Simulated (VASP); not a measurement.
A run of VASP 6.6.1:

The input POSCAR:

```
LuPd
1.0
    3.4048730000      0.0000000000      0.0000000000
    0.0000000000      3.4048730000      0.0000000000
    0.0000000000      0.0000000000      3.4048730000
Pd Lu
1 1
Direct
    0.0000000000      0.0000000000      0.0000000000
    0.5000000000      0.5000000000      0.5000000000
```

File INCAR.step1:

```
SYSTEM = LuPd
  ALGO = Normal
  EDIFF = 1E-5
  ENCUT = 660
  GGA = PE
  GGA_COMPAT = .FALSE.
  ISMEAR = -1
  LASPH = .TRUE.
  LCHARG = .FALSE.
  LREAL = .FALSE.
  LWAVE = .TRUE.
  NBANDS = 24
  NELM = 120
  PREC = Accurate
  SIGMA = 0.1
```

File INCAR.step2:

```
SYSTEM = LuPd
  ALGO = Normal
  EDIFF = 1E-6
  ENCUT = 660
  GGA_COMPAT = .FALSE.
  ISIF = 2
  ISMEAR = -1
  ISTART = 1
  LASPH = .TRUE.
  LCHARG = .FALSE.
  LMIXTAU = .TRUE.
  LREAL = .FALSE.
  LWAVE = .FALSE.
  METAGGA = R2SCAN
  NBANDS = 24
  NELM = 120
  PREC = Accurate
  SIGMA = 0.1
```

Contents of KPOINTS:

```
k-points
0
G
  5 5 5
  0 0 0
```

Potentials or basis: VASP PAW PBE potentials, release 64 (Pd, Lu).

The run is started by

```bash
$ cat potpaw_PBE.64/Pd/POTCAR potpaw_PBE.64/Lu/POTCAR > POTCAR
$ cp INCAR.step1 INCAR
$ mpirun -np 1 vasp_std > vasp.out
$ cp INCAR.step2 INCAR
$ mpirun -np 1 vasp_std > vasp.out
```

Hardware: 1 thread of Intel(R) Xeon(R) Processor (Emerald Rapids), on a shared host.

Q: How long does it take, and how much memory?

A: Wall time 100 s on 1 thread of Intel(R) Xeon(R) Processor (Emerald Rapids), with other jobs on the host, peak memory 0.19 GiB. Counts: k points 10.
